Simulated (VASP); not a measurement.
Input of a VASP 6.6.1 run:

File INCAR:

```
SYSTEM = AlAs
  PREC = Accurate
  ENCUT = 500
  EDIFF = 1E-6
  ISMEAR = 0
  SIGMA = 0.02
  LREAL = .False.
  LASPH = .True.
  NELM = 120
  ALGO = Normal
  ISIF = 2
  LWAVE = .False.
  LCHARG = .True.
  GGA = PE
  LELF = .True.
  LVHAR = .True.
  NBANDS = 11
  GGA_COMPAT = .False.
```

KPOINTS

```
Automatic mesh
0
Gamma
  8 8 8
  0 0 0
```

File POSCAR:

```
AlAs
1.0
    0.0000000000      2.8639378912      2.8639378912
    2.8639378912      0.0000000000      2.8639378912
    2.8639378912      2.8639378912      0.0000000000
Al As
1 1
Direct
    0.0000000000      0.0000000000      0.0000000000
    0.2500000000      0.2500000000      0.2500000000
```

Potentials or basis: VASP PAW PBE potentials, release 64 (Al, As).

Command:

```bash
$ cat potpaw_PBE.64/Al/POTCAR potpaw_PBE.64/As/POTCAR > POTCAR
$ mpirun -np 1 vasp_std > vasp.out
```

Task: Estimate the pressure.

Result: 0.2 GPa.

Task: Predict the band gap on the k mesh.

Result: 1.49 eV (least direct gap 1.78 eV).

A k mesh can miss the band edges.

Time and hardware: the PBE single point behind this (2 atoms in its input) needed 14 s of wall time on one MPI rank of Intel Xeon Platinum 8259CL (Skylake/Cascade Lake). The host was shared with other jobs.
